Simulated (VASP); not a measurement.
# Al (P6_3/mmc) in VASP: single point with PBEsol

Aim: the single point of Al with PBEsol.

Everything below comes from runs of VASP 6.6.1. Logs are shortened: lines on timing, memory, paths and dates and some standing lists are left out, and cuts for length are marked.

## (1) The cell of the first run

Symmetry: P6_3/mmc, No. 194, hexagonal system. The conventional cell has a = 2.812 Å, b = 2.812 Å, c = 4.867 Å, α = 90.00°, β = 90.00°, γ = 120.00°. Within 3.7 Å of Al (site symmetry -6m2) lie 12 Al at 2.81 to 2.93 Å.

This isn't the form of Al at room conditions, which is fcc.

## (2) Single point, PBEsol

File INCAR:

```
  PREC = Accurate
  ENCUT = 500
  EDIFF = 1E-6
  ISMEAR = 1
  SIGMA = 0.01
  LREAL = False
  LASPH = True
  NELM = 120
  ALGO = Normal
  ISIF = 2
  LWAVE = False
  LCHARG = False
  GGA = PS
  NBANDS = 10
  GGA_COMPAT = False
```

File KPOINTS:

```
Automatic mesh
0
Gamma
  12 12 6
```

File POSCAR:

```
Al
1.0
    2.8124550000      0.0000000000      0.0000000000
   -1.4062280000      2.4356580000      0.0000000000
    0.0000000000      0.0000000000      4.8668500000
Al
2
Direct
    0.6666666667      0.3333333333      0.7500000000
    0.3333333333      0.6666666667      0.2500000000
```

Potentials or basis: VASP PAW PBE potentials, release 64 (Al).

Launch:

```bash
$ cat potpaw_PBE.64/Al/POTCAR > POTCAR
$ mpirun -np 1 vasp_std > vasp.out
```

OUTCAR:

```text
PREC = Accurate
   ENCUT = 500
   EDIFF = 1E-6
   ISMEAR = 1
   LREAL = False
   LASPH = True
   NELM = 120
   ISIF = 2
   GGA = PS

 ion  position               nearest neighbor table
   1  0.667  0.333  0.750-   2 2.93   2 2.93   2 2.93   2 2.93   2 2.93   2 2.93
   2  0.333  0.667  0.250-   1 2.93   1 2.93   1 2.93   1 2.93   1 2.93   1 2.93

  LATTYP: Found a hexagonal cell.
 ALAT       =     2.8124550000
 C/A-ratio  =     1.7304632430

  Lattice vectors:

 A1 = (   2.8124550000,   0.0000000000,   0.0000000000)
 A2 = (  -1.4062280000,   2.4356580000,   0.0000000000)
 A3 = (   0.0000000000,   0.0000000000,   4.8668500000)

Analysis of symmetry for initial positions (statically):
=====================================================================
 Subroutine PRICEL returns:
 Original cell was already a primitive cell.

 Routine SETGRP: Setting up the symmetry group for a
 hexagonal supercell.

 Subroutine GETGRP returns: Found 24 space group operations
 (whereof 12 operations were pure point group operations)
 out of a pool of 24 trial point group operations.

The static configuration has the point symmetry D_3d.
 The point group associated with its full space group is D_6h.

Analysis of symmetry for dynamics (positions and initial velocities):
=====================================================================
 Subroutine PRICEL returns:
 Original cell was already a primitive cell.

 Routine SETGRP: Setting up the symmetry group for a
 hexagonal supercell.

 Subroutine GETGRP returns: Found 24 space group operations
 (whereof 12 operations were pure point group operations)
 out of a pool of 24 trial point group operations.

The dynamic configuration has the point symmetry D_3d.
 The point group associated with its full space group is D_6h.

 Subroutine INISYM returns: Found 24 space group operations
 (whereof 12 operations are pure point group operations),
 and found     1 'primitive' translations

----------------------------------------------------------------------------------------

                                     Primitive cell

  volume of cell :      33.3388

  direct lattice vectors                    reciprocal lattice vectors
     2.812455000  0.000000000  0.000000000     0.355561245  0.205283409  0.000000000
[... 91 lines left out ...]
   NFREE  =      0    steps in history (QN), initial steepest desc. (CG)
   ISIF   =      2    stress and relaxation
   ISYM   =      2    0-nonsym 1-usesym 2-fastsym
   POTIM  = 0.5000    time-step for ionic-motion
   TEBEG  =    0.0;   TEEND  =   0.0 temperature during run
   PSTRESS=    0.0 pullay stress
   NELECT =       6.0000    total number of electrons
   NUPDOWN=      -1.0000    fix difference up-down
   EMIN   =  10.00;   EMAX   =-10.00  energy-range for DOS
   EFERMI =   0.00;   METHOD = LEGACY
   ISMEAR =     1;   SIGMA  =   0.01  broadening in eV -4-tet -1-fermi 0-gaus
   EFERMI_NEDOS =   21; number of points for ismear=-14 and -15
   IALGO  =     38    algorithm
   IMIX   =      4    mixing-type and parameters
     AMIX     =   0.40;   BMIX     =  1.00
     AMIX_MAG =   1.60;   BMIX_MAG =  1.00
  volume/ion in A,a.u.               =      16.67       112.49
  Fermi-wavevector in a.u.,A,eV,Ry     =   0.924291  1.746656 11.623641  0.854313
  Thomas-Fermi vector in A             =   2.050021
   LORBIT       =      0    0 simple, 1 ext, 2 COOP (PROOUT), +10 PAW based schemes
   GGA     = PS    functional components
   LHFCALC =     F    Hartree Fock is set to
   AEXX    =    0.0000 exact exchange contribution
   IVDW    =     0    specifies the selected vdW correction
   LEPSILON=     F    determine dielectric tensor
   LRPA    =     F    only Hartree local field effects (RPA)
 non-spin polarized calculation
 Methfessel and Paxton  Order N= 1 SIGMA  =   0.01
  energy-cutoff  :      500.00
  volume of cell :       33.34
 maximum number of plane-waves:       864
 NGX is ok and might be reduce to    24

 number of electron       6.0000000 magnetization

 Free energy of the ion-electron system (eV)
  ---------------------------------------------------
  ext. energy  EPLUGINS =         0.00000000
  ---------------------------------------------------
  free energy    TOTEN  =        -8.09650844 eV

  energy without entropy =       -8.09643065  energy(sigma->0) =       -8.09648251

 E-fermi :   7.8277     XC(G=0): -10.2194

 val. band max:        7.8271951349   @ k =   0.3333   0.0833   0.5000
 cond. band min:       7.9051398600   @ k =   0.2500   0.2500   0.3333
 fundamental gap:      0.0779447251
 Fermi energy:         7.8276881482

 k-point     1 :       0.0000    0.0000    0.0000
  band No.  band energies     occupation
      1      -3.2209      2.00000
      2       2.7809      2.00000
      3       3.0115      2.00000
      4      18.9772      0.00000
      5      19.2586      0.00000
      6      19.2586      0.00000
      7      19.4767      0.00000
      8      19.4767      0.00000
      9      20.2038      0.00000
     10      22.5522      0.00000
[... 287 lines left out ...]
 k-point    24 :       0.3333    0.0000    0.1667
  band No.  band energies     occupation
      1      -0.3070      2.00000
      2       3.6997      2.00000
      3       7.2805      2.00000
      4       8.1005      0.00000
      5      11.5692      0.00000
      6      14.8107      0.00000
      7      15.0682      0.00000
      8      16.4411      0.00000
      9      18.3479      0.00000
     10      19.1614      0.00000

 [... further k-points ...]

------------------------ aborting loop because EDIFF is reached ----------------------------------------

  FORCE on cell =-STRESS in cart. coord.  units (eV):
  Direction    XX          YY          ZZ          XY          YZ          ZX
  --------------------------------------------------------------------------------------
  -------------------------------------------------------------------------------------
  Total       -0.0547528     -0.0547529     -0.8437535      0.0000000     -0.0000000      0.0000000
  in kB       -2.6312820     -2.6312831    -40.5486410      0.0000005     -0.0000000      0.0000000
  external PRESSURE =     -15.2704020 kB  Pullay stress =       0.0000000 kB

 VOLUME and BASIS-vectors are now :
 -----------------------------------------------------------------------------
  energy-cutoff  :      500.00
  volume of cell :       33.34
      direct lattice vectors                 reciprocal lattice vectors
     2.812455000  0.000000000  0.000000000     0.355561245  0.205283409  0.000000000
    -1.406228000  2.435658000  0.000000000     0.000000000  0.410566672  0.000000000
     0.000000000  0.000000000  4.866850000     0.000000000  0.000000000  0.205471712

 POSITION                                       TOTAL-FORCE (eV/Angst)
 -----------------------------------------------------------------------------------
      1.40623      0.81189      3.65014         0.000000     -0.000000      0.000000
     -0.00000      1.62377      1.21671        -0.000000      0.000000      0.000000
 -----------------------------------------------------------------------------------
    total drift:                                0.000000     -0.000000     -0.000000

  FREE ENERGIE OF THE ION-ELECTRON SYSTEM (eV)
  ---------------------------------------------------
  free  energy   TOTEN  =        -8.0965084393 eV

  energy  without entropy=       -8.0964306499  energy(sigma->0) =       -8.09648251
```

OSZICAR:

```text
N       E                     dE             d eps       ncg     rms          rms(c)
DAV:   1    -0.123079937024E+01   -0.12308E+01   -0.23697E+03  1520   0.466E+02
DAV:   2    -0.800977216103E+01   -0.67790E+01   -0.64253E+01  1998   0.507E+01
DAV:   3    -0.815503987965E+01   -0.14527E+00   -0.14419E+00  2016   0.608E+00
DAV:   4    -0.815563841396E+01   -0.59853E-03   -0.59846E-03  1796   0.446E-01
DAV:   5    -0.815564378447E+01   -0.53705E-05   -0.53705E-05  1876   0.440E-02    0.193E+00
DAV:   6    -0.812018599108E+01    0.35458E-01   -0.46905E-03  1728   0.325E-01    0.110E+00
DAV:   7    -0.809666344379E+01    0.23523E-01   -0.11765E-02  1680   0.496E-01    0.194E-01
DAV:   8    -0.809651123132E+01    0.15221E-03   -0.14205E-04  2110   0.668E-02    0.178E-02
DAV:   9    -0.809650920387E+01    0.20274E-05   -0.12476E-06  1754   0.611E-03    0.227E-03
DAV:  10    -0.809650843929E+01    0.76459E-06   -0.38026E-08   996   0.104E-03
   1 F= -.80965084E+01 E0= -.80964825E+01  d E =-.777894E-04
```

stdout:

```text
POSCAR found type information on POSCAR Al
 POSCAR found :  1 types and       2 ions
 scaLAPACK will be used
 -----------------------------------------------------------------------------
|                                                                             |
|                                                                             |
|     You enforced a specific xc type in the INCAR file but a different       |
|     I HOPE YOU KNOW WHAT YOU ARE DOING!                                     |
|                                                                             |
 -----------------------------------------------------------------------------

 LDA part: xc-table for (Slater+PW92), standard interpolation
 POSCAR, INCAR and KPOINTS ok, starting setup
 FFT: planning ... GRIDC
 FFT: planning ... GRID_SOFT
 FFT: planning ... GRID
 WAVECAR not read
 entering main loop
```

Wall time 7.1 s (1 thread of Intel Xeon 8481C, shared host); peak memory 0.16 GiB.

What came out:

* Free energy: -8.0965 eV
* Pressure: -1.5 GPa
* Band gap on the k mesh: zero (bands 3 and 4 overlap by 6.76 eV)

Stress tensor (GPa, compression positive):
```
-0.26  0.00  0.00
 0.00 -0.26  0.00
 0.00  0.00 -4.05
```

Levels at points of the mesh, in eV from the Fermi level:
```csv
k point,band 1,band 2,band 3,band 4,band 5,band 6,band 7,band 8
"(0.00, 0.00, 0.00)",-11.05,-5.05,-4.82,11.15,11.43,11.43,11.65,11.65
"(0.50, 0.00, 0.00)",-5.01,-4.91,0.62,0.63,1.35,1.45,6.25,7.79
"(0.00, 0.00, 0.50)",-9.50,-9.50,2.39,2.39,12.47,12.47,12.47,12.47
"(0.50, 0.00, 0.50)",-3.79,-3.79,-3.07,-3.07,7.43,7.43,7.58,7.58
```

Caveat: the PAW data sets were made with another functional, which shifts forces and pressure a little.

The gap in the log of VASP goes by the Fermi energy; the results here count the filled bands.